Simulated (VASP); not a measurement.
# Ag2O (Pn-3m) in VASP: further runs

The runs below take Ag2O through single point, relaxation of cell and atoms, with PBE+D3(BJ).

Program: VASP 6.6.1. These are calculated values, not measurements. Logs are shortened: lines on timing, memory, paths and dates and some standing lists are left out, and cuts for length are marked.

### 1 The cell of the first run

Symmetry: Pn-3m, No. 224, cubic system. The conventional cell has a = 4.754 Å, b = 4.754 Å, c = 4.754 Å, α = 90.00°, β = 90.00°, γ = 90.00°. Within 2.7 Å of Ag (site symmetry -3m) lie 2 O at 2.06 Å. O (site symmetry -43m) has 4 Ag at 2.06 Å within 2.7 Å.

### 2 Single point, PBE+D3(BJ)

Input file INCAR:

```
SYSTEM = Ag2O
  ALGO = Normal
  EDIFF = 1E-6
  ENCUT = 600
  GGA = PE
  GGA_COMPAT = .False.
  ISIF = 2
  ISMEAR = 0
  IVDW = 12
  LASPH = .True.
  LCHARG = .False.
  LREAL = .False.
  LWAVE = .False.
  NBANDS = 37
  NELM = 120
  PREC = Accurate
  SIGMA = 0.1
```

Input file KPOINTS:

```
k-points
0
Gamma
  8 8 8
  0 0 0
```

Input file POSCAR:

```
Ag2O
1.0
    4.7539906500      0.0000000000      0.0000000000
    0.0000000000      4.7539906500      0.0000000000
    0.0000000000      0.0000000000      4.7539906500
Ag O
4 2
Direct
    0.2500000000      0.2500000000      0.7500000000
    0.7500000000      0.2500000000      0.2500000000
    0.2500000000      0.7500000000      0.2500000000
    0.7500000000      0.7500000000      0.7500000000
    0.0000000000      0.0000000000      0.0000000000
    0.5000000000      0.5000000000      0.5000000000
```

Potentials or basis: VASP PAW PBE potentials, release 64 (Ag, O).

Command:

```
$ cat potpaw_PBE.64/Ag/POTCAR potpaw_PBE.64/O/POTCAR > POTCAR
$ mpirun -np 1 vasp_std > vasp.out
```

OUTCAR:

```text
SYSTEM = Ag2O
   EDIFF = 1E-6
   ENCUT = 600
   GGA = PE
   ISIF = 2
   ISMEAR = 0
   IVDW = 12
   LASPH = .True.
   LREAL = .False.
   NELM = 120
   PREC = Accurate
 IVDW          = 12

 ion  position               nearest neighbor table
   1  0.250  0.250  0.750-   5 2.06   6 2.06   4 3.36   2 3.36   3 3.36   2 3.36   3 3.36   3 3.36
                             4 3.36   3 3.36   2 3.36   4 3.36   2 3.36   4 3.36
   2  0.750  0.250  0.250-   5 2.06   6 2.06   4 3.36   1 3.36   3 3.36   1 3.36   4 3.36   3 3.36
                             4 3.36   4 3.36   1 3.36   3 3.36   1 3.36   3 3.36
   3  0.250  0.750  0.250-   5 2.06   6 2.06   4 3.36   1 3.36   2 3.36   1 3.36   4 3.36   1 3.36
                             2 3.36   1 3.36   2 3.36   4 3.36   4 3.36   2 3.36
   4  0.750  0.750  0.750-   5 2.06   6 2.06   3 3.36   1 3.36   2 3.36   2 3.36   3 3.36   1 3.36
                             2 3.36   2 3.36   1 3.36   3 3.36   3 3.36   1 3.36
   5  0.000  0.000  0.000-   1 2.06   2 2.06   3 2.06   4 2.06
   6  0.500  0.500  0.500-   1 2.06   2 2.06   3 2.06   4 2.06

  LATTYP: Found a simple cubic cell.
 ALAT       =     4.7539906500

  Lattice vectors:

 A1 = (   4.7539906500,   0.0000000000,   0.0000000000)
 A2 = (   0.0000000000,   4.7539906500,   0.0000000000)
 A3 = (   0.0000000000,   0.0000000000,   4.7539906500)

Analysis of symmetry for initial positions (statically):
=====================================================================
 Subroutine PRICEL returns:
 Original cell was already a primitive cell.

 Routine SETGRP: Setting up the symmetry group for a
 simple cubic supercell.

 Subroutine GETGRP returns: Found 48 space group operations
 (whereof 24 operations were pure point group operations)
 out of a pool of 48 trial point group operations.

The static configuration has the point symmetry T_d .
 The point group associated with its full space group is O_h .

Analysis of symmetry for dynamics (positions and initial velocities):
=====================================================================
 Subroutine PRICEL returns:
 Original cell was already a primitive cell.

 Routine SETGRP: Setting up the symmetry group for a
 simple cubic supercell.

 Subroutine GETGRP returns: Found 48 space group operations
 (whereof 24 operations were pure point group operations)
 out of a pool of 48 trial point group operations.

The dynamic configuration has the point symmetry T_d .
 The point group associated with its full space group is O_h .

 Subroutine INISYM returns: Found 48 space group operations
 (whereof 24 operations are pure point group operations),
 and found     1 'primitive' translations

----------------------------------------------------------------------------------------

                                     Primitive cell

  volume of cell :     107.4422

  direct lattice vectors                    reciprocal lattice vectors
     4.753990650  0.000000000  0.000000000     0.210349593  0.000000000  0.000000000
     0.000000000  4.753990650  0.000000000     0.000000000  0.210349593  0.000000000
     0.000000000  0.000000000  4.753990650     0.000000000  0.000000000  0.210349593

  length of vectors
     4.753990650  4.753990650  4.753990650     0.210349593  0.210349593  0.210349593

  position of ions in fractional coordinates (direct lattice)
     0.250000000  0.250000000  0.750000000
     0.750000000  0.250000000  0.250000000
     0.250000000  0.750000000  0.250000000
     0.750000000  0.750000000  0.750000000
     0.000000000  0.000000000  0.000000000
     0.500000000  0.500000000  0.500000000

  ion indices of the primitive-cell ions
   primitive index   ion index
                 1           1
                 2           2
                 3           3
                 4           4
                 5           5
                 6           6

----------------------------------------------------------------------------------------

 KPOINTS: k-points

Automatic generation of k-mesh.
 Grid dimensions read from file:
 generate k-points for:    8    8    8

 Generating k-lattice:

  Cartesian coordinates                     Fractional coordinates (reciprocal lattice)
     0.026293699  0.000000000  0.000000000     0.125000000  0.000000000  0.000000000
     0.000000000  0.026293699  0.000000000     0.000000000  0.125000000  0.000000000
     0.000000000  0.000000000  0.026293699     0.000000000  0.000000000  0.125000000

  Length of vectors
     0.026293699  0.026293699  0.026293699

  Shift w.r.t. Gamma in fractional coordinates (k-lattice)
     0.000000000  0.000000000  0.000000000

 Subroutine IBZKPT returns following result:
 ===========================================

 Found     35 irreducible k-points:

 Following reciprocal coordinates:
            Coordinates               Weight
  0.000000  0.000000  0.000000      1.000000
  0.125000  0.000000  0.000000      6.000000
  0.250000  0.000000  0.000000      6.000000
  0.375000  0.000000  0.000000      6.000000
  0.500000  0.000000  0.000000      3.000000
  0.125000  0.125000  0.000000     12.000000
[... 16 lines left out ...]
  0.375000  0.375000  0.125000     24.000000
  0.500000  0.375000  0.125000     24.000000
 [... further k-points ...]
   k-points           NKPTS =     35   k-points in BZ     NKDIM =     35   number of bands    NBANDS=     37
   number of dos      NEDOS =    301   number of ions     NIONS =      6
   total plane-waves  NPLWV =  64000
   dimension x,y,z NGX =    40 NGY =   40 NGZ =   40
   dimension x,y,z NGXF=    80 NGYF=   80 NGZF=   80
   ions per type =               4   2
   NGX,Y,Z   is equivalent  to a cutoff of  13.99, 13.99, 13.99 a.u.
   NGXF,Y,Z  is equivalent  to a cutoff of  27.98, 27.98, 27.98 a.u.
 SYSTEM =  Ag2O
   PREC   = accura    normal or accurate (medium, high low for compatibility)
   ISTART =      0    job   : 0-new  1-cont  2-samecut
   ICHARG =      2    charge: 1-file 2-atom 10-const
   ISPIN  =      1    spin polarized calculation?
   LNONCOLLINEAR =      F non collinear calculations
   LSORBIT =      F    spin-orbit coupling
   LASPH  =      T    aspherical Exc in radial PAW
   ENCUT  =  600.0 eV  44.10 Ry    6.64 a.u.   9.49  9.49  9.49*2*pi/ulx,y,z
   NELM   =    120;   NELMIN=  2; NELMDL= -5     # of ELM steps
   EDIFF  = 0.1E-05   stopping-criterion for ELM
   LREAL  =      F    real-space projection
   EDIFFG = 0.1E-04   stopping-criterion for IOM
   NSW    =      0    number of steps for IOM
   IBRION =     -1    ionic relax: 0-MD 1-quasi-New 2-CG
   NFREE  =      0    steps in history (QN), initial steepest desc. (CG)
   ISIF   =      2    stress and relaxation
   ISYM   =      2    0-nonsym 1-usesym 2-fastsym
   POTIM  = 0.5000    time-step for ionic-motion
   TEBEG  =    0.0;   TEEND  =   0.0 temperature during run
   PSTRESS=    0.0 pullay stress
   NELECT =      56.0000    total number of electrons
   NUPDOWN=      -1.0000    fix difference up-down
   EMIN   =  10.00;   EMAX   =-10.00  energy-range for DOS
[... 5 lines left out ...]
     AMIX     =   0.40;   BMIX     =  1.00
     AMIX_MAG =   1.60;   BMIX_MAG =  1.00
  volume/ion in A,a.u.               =      17.91       120.84
  Fermi-wavevector in a.u.,A,eV,Ry     =   1.317486  2.489687 23.616559  1.735768
  Thomas-Fermi vector in A             =   2.447523
   LORBIT       =      0    0 simple, 1 ext, 2 COOP (PROOUT), +10 PAW based schemes
   GGA     = PE    functional components
   LHFCALC =     F    Hartree Fock is set to
   AEXX    =    0.0000 exact exchange contribution
   IVDW    =    12    specifies the selected vdW correction
   LEPSILON=     F    determine dielectric tensor
   LRPA    =     F    only Hartree local field effects (RPA)
 non-spin polarized calculation
 Gauss-broadening in eV      SIGMA  =   0.10
  energy-cutoff  :      600.00
  volume of cell :      107.44
 maximum number of plane-waves:      3695
 NGX is ok and might be reduce to    40
   NGX = 19   NGY = 19   NGZ = 19

 number of electron      55.9999997 magnetization

 Free energy of the ion-electron system (eV)
  ---------------------------------------------------
  ext. energy  EPLUGINS =         0.00000000
  ---------------------------------------------------
  free energy    TOTEN  =       -21.42926525 eV

  energy without entropy =      -21.42844371  energy(sigma->0) =      -21.42885448

 E-fermi :   4.4984     XC(G=0): -10.4142

 val. band max:        4.4271406485   @ k =   0.0000   0.0000   0.0000
 cond. band min:       4.6184279113   @ k =   0.1250   0.0000   0.0000
 fundamental gap:      0.1912872628
 Fermi energy:         4.4984228691

 k-point     1 :       0.0000    0.0000    0.0000
  band No.  band energies     occupation
      1     -14.2914      2.00000
      2     -13.6430      2.00000
      3      -2.2565      2.00000
      4      -2.2565      2.00000
      5      -2.2565      2.00000
      6      -0.0770      2.00000
[... 29 lines left out ...]
     36      13.1095      0.00000
     37      13.1095      0.00000

 k-point     2 :       0.1250    0.0000    0.0000
  band No.  band energies     occupation
      1     -14.2679      2.00000
      2     -13.6691      2.00000
      3      -2.2050      2.00000
      4      -2.2050      2.00000
      5      -2.1845      2.00000
      6      -0.0096      2.00000
[... 29 lines left out ...]
     36      12.9078      0.00000
     37      12.9078      0.00000

 k-point     3 :       0.2500    0.0000    0.0000
  band No.  band energies     occupation
      1     -14.2006      2.00000
      2     -13.7426      2.00000
      3      -2.0595      2.00000
      4      -2.0595      2.00000
      5      -1.9743      2.00000
      6      -0.2375      2.00000
[... 29 lines left out ...]
     36      12.5058      0.00000
     37      12.5058      0.00000
[... 761 lines left out ...]
 k-point    23 :       0.3750    0.3750    0.1250
  band No.  band energies     occupation
      1     -14.0715      2.00000
      2     -13.8679      2.00000
      3      -1.9858      2.00000
      4      -1.8823      2.00000
      5      -1.4617      2.00000
      6      -0.8900      2.00000
[... 29 lines left out ...]
     36      13.5210      0.00000
     37      13.7184      0.00000

 k-point    24 :       0.5000    0.3750    0.1250
  band No.  band energies     occupation
      1     -14.0684      2.00000
      2     -13.8694      2.00000
      3      -1.9352      2.00000
      4      -1.9295      2.00000
      5      -1.5194      2.00000
      6      -0.8121      2.00000
[... 29 lines left out ...]
     36      13.0928      0.00000
     37      13.7913      0.00000

 [... further k-points ...]

------------------------ aborting loop because EDIFF is reached ----------------------------------------

 Edisp (eV)   -1.88887

 E8    (eV) :    -0.7881

  FORCE on cell =-STRESS in cart. coord.  units (eV):
  Direction    XX          YY          ZZ          XY          YZ          ZX
  --------------------------------------------------------------------------------------
  -------------------------------------------------------------------------------------
  Total      -0.12796    -0.12796    -0.12796    -0.00000     0.00000     0.00000
  in kB      -1.90815    -1.90815    -1.90815    -0.00000     0.00000     0.00000
  external pressure =       -1.91 kB  Pullay stress =        0.00 kB

 VOLUME and BASIS-vectors are now :
 -----------------------------------------------------------------------------
  energy-cutoff  :      600.00
  volume of cell :      107.44
      direct lattice vectors                 reciprocal lattice vectors
     4.753990650  0.000000000  0.000000000     0.210349593  0.000000000  0.000000000
     0.000000000  4.753990650  0.000000000     0.000000000  0.210349593  0.000000000
     0.000000000  0.000000000  4.753990650     0.000000000  0.000000000  0.210349593

 POSITION                                       TOTAL-FORCE (eV/Angst)
 -----------------------------------------------------------------------------------
      1.18850      1.18850      3.56549        -0.000000      0.000000     -0.000000
      3.56549      1.18850      1.18850         0.000000     -0.000000      0.000000
      1.18850      3.56549      1.18850         0.000000     -0.000000      0.000000
      3.56549      3.56549      3.56549        -0.000000      0.000000      0.000000
      0.00000      0.00000      0.00000         0.000000     -0.000000     -0.000000
      2.37700      2.37700      2.37700         0.000000     -0.000000     -0.000000
 -----------------------------------------------------------------------------------
    total drift:                                0.000000      0.000000      0.000000

  FREE ENERGIE OF THE ION-ELECTRON SYSTEM (eV)
  ---------------------------------------------------
  free  energy   TOTEN  =       -23.3181402230 eV

  energy  without entropy=      -23.3173186834  energy(sigma->0) =      -23.31772945
```

It took 3.4 min on 1 thread of AMD EPYC 7R43 (Zen 3), shared host; peak memory 0.28 GiB.

Results:

| Property | Result |
| --- | --- |
| Free energy | -23.3181 eV |
| Pressure | -0.2 GPa |
| Band gap on the k mesh | zero (filled and empty bands touch) |
| Dispersion energy per atom | -0.315 eV |

Caveat: pairwise dispersion overbinds metals, which lowers pressure and volume.

### 3 Relaxation of cell and atoms, PBE+D3(BJ)

Input file INCAR:

```
PREC = Accurate
ENCUT = 600
EDIFF = 1E-7
ISMEAR = 0
SIGMA = 0.1
LREAL = F
LASPH = T
NELM = 120
ALGO = Normal
ISIF = 3
LWAVE = F
LCHARG = F
GGA = PE
IVDW = 12
IBRION = 2
NSW = 100
EDIFFG = -0.01
GGA_COMPAT = F
NELMIN = 4
```

Input file KPOINTS:

```
regular mesh
0
Gamma
  8 8 8
```

POSCAR is that of step 2.

Potentials or basis: VASP PAW PBE potentials, release 64 (Ag, O).

Command:

```
$ cat potpaw_PBE.64/Ag/POTCAR potpaw_PBE.64/O/POTCAR > POTCAR
$ mpirun -np 1 vasp_std > vasp.out
```

Run time: 4.5 min. Hardware: 1 thread of AMD EPYC 7R43 (Zen 3), shared host; peak memory 0.28 GiB.

Results (log left out):

```
Free energy                            : -23.3183 eV
Relaxed volume                         : 17.86 Å³/atom
Relaxed cell                           : a = 4.749 Å, b = 4.749 Å, c = 4.749 Å, α = 90.00°, β = 90.00°, γ = 90.00°
Space group after relaxing (to 0.05 Å) : Pn-3m (No. 224)
Energy gained by relaxing              : 0.0 meV/atom
Ionic steps                            : 2
Pressure after relaxing                : 0.0 GPa
Dispersion energy per atom             : -0.316 eV
```

The path:
| step | energy change (eV) | largest force (eV/Å) | pressure (GPa) | volume (Å³) |
| --- | --- | --- | --- | --- |
| 1 | 0.0000 | 0.0000 | -0.18 | 107.44 |
| 2 | -0.0001 | 0.0000 | 0.05 | 107.14 |

Final structure:
```yaml
crystal:
  lattice:
    - [4.74948, 0.00000, 0.00000]
    - [0.00000, 4.74948, 0.00000]
    - [0.00000, 0.00000, 4.74948]
  atoms:
    - { symbol: Ag, position: [0.25000, 0.25000, 0.75000] }
    - { symbol: Ag, position: [0.75000, 0.25000, 0.25000] }
    - { symbol: Ag, position: [0.25000, 0.75000, 0.25000] }
    - { symbol: Ag, position: [0.75000, 0.75000, 0.75000] }
    - { symbol: O, position: [0.00000, 0.00000, 0.00000] }
    - { symbol: O, position: [0.50000, 0.50000, 0.50000] }
```

Levels at points of the mesh, in eV from the Fermi level:
```tsv
k point	band 25	band 26	band 27	band 28	band 29	band 30	band 31	band 32
(0.00, 0.00, 0.00)	-2.68	-0.07	-0.07	-0.07	-0.07	2.02	2.02	7.13
(0.50, 0.00, 0.00)	-1.65	-1.65	-0.53	-0.53	1.99	1.99	4.69	4.69
(0.50, 0.50, 0.00)	-1.67	-1.67	-0.88	-0.88	2.04	2.04	3.66	3.66
(0.50, 0.50, 0.50)	-1.82	-0.75	-0.75	-0.75	2.55	2.55	2.55	4.76
```

Caveat: pairwise dispersion overbinds metals, which lowers pressure and volume.

### 4 Single point, PBE+D3(BJ)

Input file INCAR:

```
SYSTEM = Ag2O
PREC = Accurate
ENCUT = 600
EDIFF = 1E-6
ISMEAR = 0
SIGMA = 0.1
LREAL = .False.
LASPH = .True.
NELM = 120
ALGO = Normal
ISIF = 2
LWAVE = .False.
LCHARG = .False.
GGA = PE
IVDW = 12
NBANDS = 37
GGA_COMPAT = .False.
```

Input file KPOINTS:

```
regular mesh
0
Gamma
  4 4 4
  0 0 0
```

POSCAR is that of step 3.

Command:

```
$ cat potpaw_PBE.64/Ag/POTCAR potpaw_PBE.64/O/POTCAR > POTCAR
$ mpirun -np 1 vasp_std > vasp.out
```

Run time: 59 s. Hardware: 1 thread of AMD EPYC 7R43 (Zen 3), shared host; peak memory 0.21 GiB.

The run converged. Its results:

| Item | Value |
| --- | --- |
| Free energy | -23.3154 eV |
| Pressure | -0.1 GPa |
| Band gap on the k mesh | zero (filled and empty bands touch) |
| Dispersion energy per atom | -0.315 eV |

Levels at points of the mesh, in eV from the Fermi level:
```csv
k point,band 24,band 25,band 26,band 27,band 28,band 29,band 30,band 31,band 32,band 33
"(0.00, 0.00, 0.00)",-2.65,-2.65,-0.05,-0.05,-0.05,-0.05,2.05,2.05,7.14,7.14
"(0.50, 0.00, 0.00)",-2.61,-1.62,-1.62,-0.50,-0.50,2.02,2.02,4.71,4.71,6.82
"(0.50, 0.50, 0.00)",-1.99,-1.63,-1.63,-0.85,-0.85,2.06,2.06,3.68,3.68,6.71
"(0.50, 0.50, 0.50)",-2.73,-1.79,-0.72,-0.72,-0.72,2.58,2.58,2.58,4.78,4.78
```

Caveat: pairwise dispersion overbinds metals, which lowers pressure and volume.

### 5 Summary

| task | cell | k mesh | gap on the mesh (eV) | pressure (GPa) |
| --- | --- | --- | --- | --- |
| single point | as given | 8 × 8 × 8 | none | -0.2 |
| relaxation of cell and atoms | relaxed | 8 × 8 × 8 | - | 0.0 |
| single point | as given | 4 × 4 × 4 | none | -0.1 |

Alike in all rows: level PBE+D3(BJ); potentials or basis VASP PAW PBE potentials, release 64 (Ag, O); no spin polarisation; cutoff (eV) 600; smearing gaussian 0.1 eV.

Caveats: pairwise dispersion overbinds metals, which lowers pressure and volume.

Absolute energies hang on the potentials; compare differences alone.
